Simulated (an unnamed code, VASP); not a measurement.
## Two plane-wave programs on BN

```xyz
2
Lattice="0.0000 1.7900 1.7900 1.7900 0.0000 1.7900 1.7900 1.7900 0.0000" Properties=species:S:1:pos:R:3 pbc="T T T"
B     0.0000    0.0000    0.0000
N     2.6850    2.6850    2.6850
```

Alike in both runs: task single point; functional LDA; k mesh 12 × 12 × 12; occupations gaussian, width 0.05 eV; no spin polarisation.

|  | VASP | unnamed code |
| --- | --- | --- |
| version | VASP 6.6.1 | unnamed code |
| potentials or method | VASP PAW LDA potentials, release 64 (B, N) | scalar-relativistic, plane waves, PAW |
| plane-wave cutoff (eV) | 600 | 520 |
| valence electrons in the cell | 8 | 8 |

VASP gave:

| Item | Value |
| --- | --- |
| gap on the k mesh at the Fermi level (eV) | 4.38 |
| pressure (GPa) | 1.0 |

Task: Which values does the unnamed code return?

Result: gap on the k mesh at the Fermi level (eV): 4.39; pressure (GPa): -0.1.

LDA's correlation is that of Perdew and Zunger in VASP and of Perdew and Wang (1992) in the unnamed code.

How long it took:

- unnamed code: 2 s of wall time on 1 thread of an Arm Neoverse N1, started by `dft run input.yaml --threads 1 --pin off --max-ram 2048MiB --backend cpu --events-out ev --progress --plain --runs-dir out`.

Each time is that of a single run on a host shared with other jobs, which can slow it. A time includes anything else that the run computed. The unnamed code was a development build. These times show the scale of the cost.
